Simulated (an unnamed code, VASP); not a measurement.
Two plane-wave programs on MnS

The input POSCAR:

```
MnS
1.0
   -2.5469610000     -0.0218470000      2.5018050000
    2.6495930000      0.0372800000      2.6044370000
    0.0591270000      5.3753410000      0.0154330000
Mn S
2 2
Direct
    0.9442730000      0.0460050000      0.0031020000
    0.5495260000      0.4903820000      0.4699880000
    0.0178160000      0.9719570000      0.5069740000
    0.5161750000      0.4697910000      0.9805070000
```

Contents of INCAR.step1:

```
SYSTEM = MnS
  ALGO = Normal
  EDIFF = 1E-4
  ENCUT = 520
  GGA = PE
  ISMEAR = -5
  ISPIN = 2
  LASPH = .TRUE.
  LCHARG = .FALSE.
  LMAXMIX = 4
  LREAL = .FALSE.
  LWAVE = .TRUE.
  MAGMOM = 4.5 -4.5 0 0
  NBANDS = 31
  NELM = 150
  PREC = Accurate
  SIGMA = 0.1
```

INCAR.step2

```
SYSTEM = MnS
  ALGO = Normal
  EDIFF = 1E-7
  ENCUT = 520
  ISIF = 2
  ISMEAR = -5
  ISPIN = 2
  ISTART = 1
  LASPH = .TRUE.
  LCHARG = .FALSE.
  LMAXMIX = 4
  LMIXTAU = .TRUE.
  LORBIT = 11
  LREAL = .FALSE.
  LWAVE = .FALSE.
  MAGMOM = 4.5 -4.5 0 0
  METAGGA = R2SCAN
  NBANDS = 31
  NELM = 150
  PREC = Accurate
  SIGMA = 0.1
```

KPOINTS

```
k-points
0
G
  5 5 4
  0 0 0
```

Input for the unnamed code:

```yaml
crystal:
  lattice:
    - [-2.546961, -0.021847, 2.501805]
    - [2.649593, 0.03728, 2.604437]
    - [0.059127, 5.375341, 0.015433]
  atoms:
    - { symbol: Mn, position: [0.944273, 0.046005, 0.003102], spin: 4.5 }
    - { symbol: Mn, position: [0.549526, 0.490382, 0.469988], spin: -4.5 }
    - { symbol: S, position: [0.017816, 0.971957, 0.506974] }
    - { symbol: S, position: [0.516175, 0.469791, 0.980507] }
kpoints:
  mp_grid: { grid: [5, 5, 4], shift: [0.0, 0.0, 0.0] }
magnetization:
  spin_polarized: true
scf:
  occupations: { method: tetrahedron }
  lower_state_search: "off"
  max_iter: 200
hamiltonian:
  pseudopotentials: { kind: paw }
  xc: r2scan
basis:
  ecutwfc: 500
  fft_grid_basis: typed
output:
  forces: true
  stress: true
  eigenvalues: true
  bader: true
  populations: true
  elf: true
  write_potential: true
  volumetric_format: npy
  dos:
    e_range: [-12, 8]
    de: 0.05
    projected: { site_lists: { Mn: [Mn], S: [S] } }
checkpoint:
  read: saved_state
```

Alike in both runs: task single point; functional r2SCAN; k mesh 5 × 5 × 4; occupations tetrahedron; collinear spin.

|  | VASP | unnamed code |
| --- | --- | --- |
| version | VASP 6.6.1 | unnamed code |
| potentials or method | VASP PAW PBE potentials, release 64 (Mn_pv, S) | PAW plane waves |
| plane-wave cutoff (eV) | 520 | 500 |
| valence electrons in the cell | 38 | 42 |

```tsv
	VASP	unnamed code	unnamed code less VASP
gap on the k mesh at the Fermi level (eV)	0.63	0.62	-0.003
pressure (GPa)	1.9	1.8	-0.02
traceless stress, the component that is largest in VASP (GPa)	6.50	6.45	-0.055
rms of the force components (eV/Å)	0.773	0.764	-0.0093
net moment per atom (μB)	0.00	0.00	0.000
size of the moment on the site where the two differ most (μB)	4.39	4.09	-0.307
```

VASP's potentials were made for PBE, not for r2SCAN. Site moments also hang on the region over which each program counts them. Atom by atom the forces differ by 0.017 eV/Å (rms over components). VASP's potentials hold 38 valence electrons a cell and the unnamed code's 42, so a difference there can come from the potentials and not from the codes. The unnamed code's warnings: band table not solved further, product built on unsolved table, stability check not made, tetrahedron derivatives may miss energy slope.

Run times:

- unnamed code: 92 s of wall time on 1 thread of an Arm Neoverse V2, started by `dft run input.yaml --threads 1 --pin off --max-ram 2560MiB --backend cpu --events-out ev --progress --plain --runs-dir out`.

Each run was timed once on a host shared with other jobs, which can slow it. A run may also have computed things that aren't shown. The unnamed code was a development build. These times show the scale of the cost.
